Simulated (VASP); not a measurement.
# Li16H (a cell with a defect) in VASP: single point with PBE+D3(BJ)

Aim: the single point of Li16H (a cell with a defect) with PBE+D3(BJ).

All numbers are computed with VASP 6.6.1; they aren't measurements. Logs are shortened: lines on timing, memory, paths and dates and some standing lists are left out, and cuts for length are marked.

### Step 1. The cell of the first run

The cell holds a defect, 17 atoms: a = 6.980 Å, b = 6.980 Å, c = 6.980 Å, α = 90.00°, β = 90.00°, γ = 90.00°.

### Step 2. Single point, PBE+D3(BJ)

INCAR reads:

```
SYSTEM = Li16H
PREC     = Accurate       ! precision mode
ENCUT    = 520            ! plane-wave cutoff, eV
EDIFF    = 1E-6           ! SCF threshold, eV
ISMEAR   = -1             ! smearing method
SIGMA    = 0.1            ! smearing width, eV
LREAL    = Auto         
LASPH    = .TRUE.         ! aspherical terms in the spheres
NELM     = 100            ! most SCF steps
ALGO     = Normal         ! electronic algorithm
ISIF     = 2              ! what is computed and relaxed
LWAVE    = .FALSE.        ! write WAVECAR
LCHARG   = .FALSE.        ! write CHGCAR
GGA      = PE             ! functional
IVDW     = 12             ! dispersion correction
NBANDS   = 38             ! bands
```

KPOINTS reads:

```
Automatic mesh
0
G
  3 3 3
  0 0 0
```

POSCAR reads:

```
Li16H
1.0
    6.9800000000      0.0000000000      0.0000000000
    0.0000000000      6.9800000000      0.0000000000
    0.0000000000      0.0000000000      6.9800000000
Li H
16 1
Direct
   -0.0067386819      0.0089173352      0.0063512894
    0.5044796562     -0.0058607450     -0.0239498567
    0.0003799427      0.4999233524      0.0210706304
   -0.0067573066      0.0089042980      0.4938457020
    0.2615436963      0.2397247851      0.2501124642
    0.4923902579      0.5073532951      0.0053823782
    0.5044944126     -0.0058734957      0.5241458453
    0.7302932665      0.2456141834      0.2500974212
    0.0003643266      0.4999365330      0.4791242120
    0.2546763610      0.7691696275      0.2500995702
    0.2419968481      0.2581720630      0.7500830946
    0.4924053009      0.5073694842      0.4948146132
    0.7422611748      0.7581255014      0.2500843840
    0.7709941261      0.2856220630      0.7500987106
    0.2111044413      0.7270277937      0.7500965616
    0.7764449857      0.7252926934      0.7501118911
    0.9793011461      0.5299123209      0.7500987106
```

Potentials or basis: VASP PAW PBE potentials, release 64 (Li_sv, H).

Launch:

```console
cat potpaw_PBE.64/Li_sv/POTCAR potpaw_PBE.64/H/POTCAR > POTCAR
mpirun -np 1 vasp_std > vasp.out
```

OUTCAR:

```text
SYSTEM = Li16H
   PREC = Accurate
   ENCUT = 520
   EDIFF = 1E-6
   ISMEAR = -1
   LREAL = Auto
   LASPH = .TRUE.
   NELM = 100
   ISIF = 2
   GGA = PE
   IVDW = 12
 IVDW          = 12

 ion  position               nearest neighbor table
   1  0.993  0.009  0.006-
   2  0.504  0.994  0.976-
   3  0.000  0.500  0.021-
   4  0.993  0.009  0.494-
   5  0.262  0.240  0.250-
   6  0.492  0.507  0.005-
[... 9 lines left out ...]
  16  0.776  0.725  0.750-
  17  0.979  0.530  0.750-

  LATTYP: Found a simple cubic cell.
 ALAT       =     6.9800000000

  Lattice vectors:

 A1 = (   6.9800000000,   0.0000000000,   0.0000000000)
 A2 = (   0.0000000000,   6.9800000000,   0.0000000000)
 A3 = (   0.0000000000,   0.0000000000,   6.9800000000)

Analysis of symmetry for initial positions (statically):
=====================================================================
 Subroutine PRICEL returns:
 Original cell was already a primitive cell.

 Routine SETGRP: Setting up the symmetry group for a
 simple cubic supercell.

 Subroutine GETGRP returns: Found  1 space group operations
 (whereof  1 operations were pure point group operations)
 out of a pool of 48 trial point group operations.

The static configuration has the point symmetry C_1 .

Analysis of symmetry for dynamics (positions and initial velocities):
=====================================================================
 Subroutine PRICEL returns:
 Original cell was already a primitive cell.

 Routine SETGRP: Setting up the symmetry group for a
 simple cubic supercell.

 Subroutine GETGRP returns: Found  1 space group operations
 (whereof  1 operations were pure point group operations)
 out of a pool of 48 trial point group operations.

The dynamic configuration has the point symmetry C_1 .

 Subroutine INISYM returns: Found  1 space group operations
 (whereof  1 operations are pure point group operations),
 and found     1 'primitive' translations

----------------------------------------------------------------------------------------

                                     Primitive cell

  volume of cell :     340.0684

  direct lattice vectors                    reciprocal lattice vectors
     6.980000000  0.000000000  0.000000000     0.143266476  0.000000000  0.000000000
     0.000000000  6.980000000  0.000000000     0.000000000  0.143266476  0.000000000
     0.000000000  0.000000000  6.980000000     0.000000000  0.000000000  0.143266476

  length of vectors
     6.980000000  6.980000000  6.980000000     0.143266476  0.143266476  0.143266476

  position of ions in fractional coordinates (direct lattice)
     0.993261318  0.008917335  0.006351289
     0.504479656  0.994139255  0.976050143
     0.000379943  0.499923352  0.021070630
     0.993242693  0.008904298  0.493845702
     0.261543696  0.239724785  0.250112464
     0.492390258  0.507353295  0.005382378
[... 9 lines left out ...]
     0.776444986  0.725292693  0.750111891
     0.979301146  0.529912321  0.750098711

  ion indices of the primitive-cell ions
   primitive index   ion index
                 1           1
                 2           2
                 3           3
                 4           4
                 5           5
                 6           6
[... 9 lines left out ...]
                16          16
                17          17

----------------------------------------------------------------------------------------

 KPOINTS: Automatic mesh

Automatic generation of k-mesh.
 Grid dimensions read from file:
 generate k-points for:    3    3    3

 Generating k-lattice:

  Cartesian coordinates                     Fractional coordinates (reciprocal lattice)
     0.047755492  0.000000000  0.000000000     0.333333333  0.000000000  0.000000000
     0.000000000  0.047755492  0.000000000     0.000000000  0.333333333  0.000000000
     0.000000000  0.000000000  0.047755492     0.000000000  0.000000000  0.333333333

  Length of vectors
     0.047755492  0.047755492  0.047755492

  Shift w.r.t. Gamma in fractional coordinates (k-lattice)
     0.000000000  0.000000000  0.000000000

 Subroutine IBZKPT returns following result:
 ===========================================

 Found     14 irreducible k-points:

 Following reciprocal coordinates:
            Coordinates               Weight
  0.000000  0.000000  0.000000      1.000000
  0.333333  0.000000  0.000000      2.000000
  0.000000  0.333333  0.000000      2.000000
  0.000000  0.000000  0.333333      2.000000
  0.333333  0.333333  0.000000      2.000000
  0.000000  0.333333  0.333333      2.000000
  0.333333  0.000000  0.333333      2.000000
 -0.333333  0.333333  0.000000      2.000000
 -0.333333  0.000000  0.333333      2.000000
  0.000000 -0.333333  0.333333      2.000000
  0.333333  0.333333  0.333333      2.000000
 -0.333333  0.333333  0.333333      2.000000
 -0.333333 -0.333333  0.333333      2.000000
  0.333333 -0.333333  0.333333      2.000000
   k-points           NKPTS =     14   k-points in BZ     NKDIM =     14   number of bands    NBANDS=     38
   number of dos      NEDOS =    301   number of ions     NIONS =     17
   total plane-waves  NPLWV = 157464
   dimension x,y,z NGX =    54 NGY =   54 NGZ =   54
   dimension x,y,z NGXF=   108 NGYF=  108 NGZF=  108
   ions per type =              16   1
   NGX,Y,Z   is equivalent  to a cutoff of  12.86, 12.86, 12.86 a.u.
   NGXF,Y,Z  is equivalent  to a cutoff of  25.72, 25.72, 25.72 a.u.
 SYSTEM =  Li16H
   PREC   = accura    normal or accurate (medium, high low for compatibility)
   ISTART =      0    job   : 0-new  1-cont  2-samecut
   ICHARG =      2    charge: 1-file 2-atom 10-const
   ISPIN  =      1    spin polarized calculation?
   LNONCOLLINEAR =      F non collinear calculations
   LSORBIT =      F    spin-orbit coupling
   LASPH  =      T    aspherical Exc in radial PAW
   ENCUT  =  520.0 eV  38.22 Ry    6.18 a.u.  12.98 12.98 12.98*2*pi/ulx,y,z
   NELM   =    100;   NELMIN=  2; NELMDL= -5     # of ELM steps
   EDIFF  = 0.1E-05   stopping-criterion for ELM
   LREAL  =      T    real-space projection
   EDIFFG = 0.1E-04   stopping-criterion for IOM
   NSW    =      0    number of steps for IOM
   IBRION =     -1    ionic relax: 0-MD 1-quasi-New 2-CG
   NFREE  =      0    steps in history (QN), initial steepest desc. (CG)
   ISIF   =      2    stress and relaxation
   ISYM   =      2    0-nonsym 1-usesym 2-fastsym
   POTIM  = 0.5000    time-step for ionic-motion
   TEBEG  =    0.0;   TEEND  =   0.0 temperature during run
   PSTRESS=    0.0 pullay stress
   NELECT =      49.0000    total number of electrons
   NUPDOWN=      -1.0000    fix difference up-down
   EMIN   =  10.00;   EMAX   =-10.00  energy-range for DOS
   EFERMI =   0.00;   METHOD = LEGACY
   ISMEAR =    -1;   SIGMA  =   0.10  broadening in eV -4-tet -1-fermi 0-gaus
   EFERMI_NEDOS =   21; number of points for ismear=-14 and -15
   IALGO  =     38    algorithm
   IMIX   =      4    mixing-type and parameters
     AMIX     =   0.40;   BMIX     =  1.00
     AMIX_MAG =   1.60;   BMIX_MAG =  1.00
  volume/ion in A,a.u.               =      20.00       134.99
  Fermi-wavevector in a.u.,A,eV,Ry     =   0.858258  1.621873 10.022155  0.736608
  Thomas-Fermi vector in A             =   1.975436
   LORBIT       =      0    0 simple, 1 ext, 2 COOP (PROOUT), +10 PAW based schemes
   GGA     = PE    functional components
   LHFCALC =     F    Hartree Fock is set to
   AEXX    =    0.0000 exact exchange contribution
   IVDW    =    12    specifies the selected vdW correction
   LEPSILON=     F    determine dielectric tensor
   LRPA    =     F    only Hartree local field effects (RPA)
 non-spin polarized calculation
  energy-cutoff  :      520.00
  volume of cell :      340.07
 maximum number of plane-waves:      9180
 NGX is ok and might be reduce to    54

 number of electron      48.9999988 magnetization

 Free energy of the ion-electron system (eV)
  ---------------------------------------------------
  ext. energy  EPLUGINS =         0.00000000
  ---------------------------------------------------
  free energy    TOTEN  =       -34.39572974 eV

  energy without entropy =      -34.12648564  energy(sigma->0) =      -34.26110769

 E-fermi :   0.5182     XC(G=0):  -6.9720

 val. band max:        0.4867622914   @ k =   0.3333   0.3333   0.0000
 cond. band min:       0.5194133928   @ k =  -0.3333   0.0000   0.3333
 fundamental gap:      0.0326511015
 Fermi energy:         0.5182014412

 k-point     1 :       0.0000    0.0000    0.0000
  band No.  band energies     occupation
      1     -46.2774      2.00000
      2     -46.2451      2.00000
      3     -46.2011      2.00000
      4     -46.0865      2.00000
      5     -46.0768      2.00000
      6     -46.0748      2.00000
[... 28 lines left out ...]
     35       3.6516      0.00000
     36       3.7669      0.00000

 k-point     2 :       0.3333    0.0000    0.0000
  band No.  band energies     occupation
      1     -46.2774      2.00000
      2     -46.2451      2.00000
      3     -46.2011      2.00000
      4     -46.0865      2.00000
      5     -46.0768      2.00000
      6     -46.0748      2.00000
[... 28 lines left out ...]
     35       3.7411      0.00000
     36       3.7566      0.00000

 k-point     3 :       0.0000    0.3333    0.0000
  band No.  band energies     occupation
      1     -46.2774      2.00000
      2     -46.2451      2.00000
      3     -46.2011      2.00000
      4     -46.0865      2.00000
      5     -46.0768      2.00000
      6     -46.0748      2.00000
[... 28 lines left out ...]
     35       3.7386      0.00000
     36       3.7561      0.00000
[... 352 lines left out ...]
 k-point    13 :      -0.3333   -0.3333    0.3333
  band No.  band energies     occupation
      1     -46.2774      2.00000
      2     -46.2451      2.00000
      3     -46.2011      2.00000
      4     -46.0864      2.00000
      5     -46.0766      2.00000
      6     -46.0751      2.00000
[... 28 lines left out ...]
     35       3.6223      0.00000
     36       3.8572      0.00000

 k-point    14 :       0.3333   -0.3333    0.3333
  band No.  band energies     occupation
      1     -46.2774      2.00000
      2     -46.2451      2.00000
      3     -46.2011      2.00000
      4     -46.0864      2.00000
      5     -46.0766      2.00000
      6     -46.0751      2.00000
[... 28 lines left out ...]
     35       3.5784      0.00000
     36       3.8821      0.00000
 [bands above 36 left out]

------------------------ aborting loop because EDIFF is reached ----------------------------------------

 Edisp (eV)   -2.66130

 E8    (eV) :    -1.1000

  FORCE on cell =-STRESS in cart. coord.  units (eV):
  Direction    XX          YY          ZZ          XY          YZ          ZX
  --------------------------------------------------------------------------------------
  -------------------------------------------------------------------------------------
  Total      -4.82568    -4.85943    -3.97287    -0.42307    -0.00086     0.00020
  in kB     -22.73541   -22.89442   -18.71755    -1.99322    -0.00406     0.00093
  external pressure =      -21.45 kB  Pullay stress =        0.00 kB

 VOLUME and BASIS-vectors are now :
 -----------------------------------------------------------------------------
  energy-cutoff  :      520.00
  volume of cell :      340.07
      direct lattice vectors                 reciprocal lattice vectors
     6.980000000  0.000000000  0.000000000     0.143266476  0.000000000  0.000000000
     0.000000000  6.980000000  0.000000000     0.000000000  0.143266476  0.000000000
     0.000000000  0.000000000  6.980000000     0.000000000  0.000000000  0.143266476

 POSITION                                       TOTAL-FORCE (eV/Angst)
 -----------------------------------------------------------------------------------
      6.93296      0.06224      0.04433         0.003283     -0.002832     -0.003429
      3.52127      6.93909      6.81283        -0.007170      0.006389     -0.007550
      0.00265      3.48946      0.14707        -0.003020      0.002857      0.006827
      6.93283      0.06215      3.44704         0.003527     -0.002586      0.002584
      1.82558      1.67328      1.74579         0.005848     -0.003976     -0.000337
      3.43688      3.54133      0.03757         0.004802     -0.002011     -0.004204
[... 9 lines left out ...]
      5.41959      5.06254      5.23578         0.003438     -0.004029      0.000017
      6.83552      3.69879      5.23569         0.007963     -0.023776      0.000060
 -----------------------------------------------------------------------------------
    total drift:                                0.007770     -0.005979     -0.000981

  FREE ENERGIE OF THE ION-ELECTRON SYSTEM (eV)
  ---------------------------------------------------
  free  energy   TOTEN  =       -37.0570328487 eV

  energy  without entropy=      -36.7877887473  energy(sigma->0) =      -36.92241080
```

Run time: 3.9 min. Hardware: 1 thread of AMD EPYC 7R13 (Zen 3), shared host; peak memory 0.37 GiB.

What came out:

```yaml
Free_energy: -37.0570 eV
Largest_force: 0.028 eV/Å
Band_gap_on_the_k_mesh: zero (an odd number of electrons rules out a gap without spin polarisation)
Dispersion_energy_per_atom: -0.157 eV
```

Forces on the atoms (eV/Å):
```
Li   0.003 -0.003 -0.003
Li  -0.007  0.006 -0.008
Li  -0.003  0.003  0.007
Li   0.004 -0.003  0.003
Li   0.006 -0.004  0.000
Li   0.005 -0.002 -0.004
Li  -0.007  0.007  0.008
Li  -0.004 -0.008  0.000
Li  -0.003  0.003 -0.007
Li   0.008  0.003  0.000
Li  -0.019  0.021  0.000
Li   0.006 -0.002  0.004
Li  -0.008  0.009  0.000
Li   0.006  0.002  0.000
Li   0.002 -0.004  0.000
Li   0.003 -0.004  0.000
H    0.008 -0.024  0.000
```

Caveat: the cutoff is under 1.25 times the usual one of these potentials, so pressure, stress and relaxed cells hold a basis-set (Pulay) error.

The gap in the log of VASP goes by the Fermi energy; the results here count the filled bands.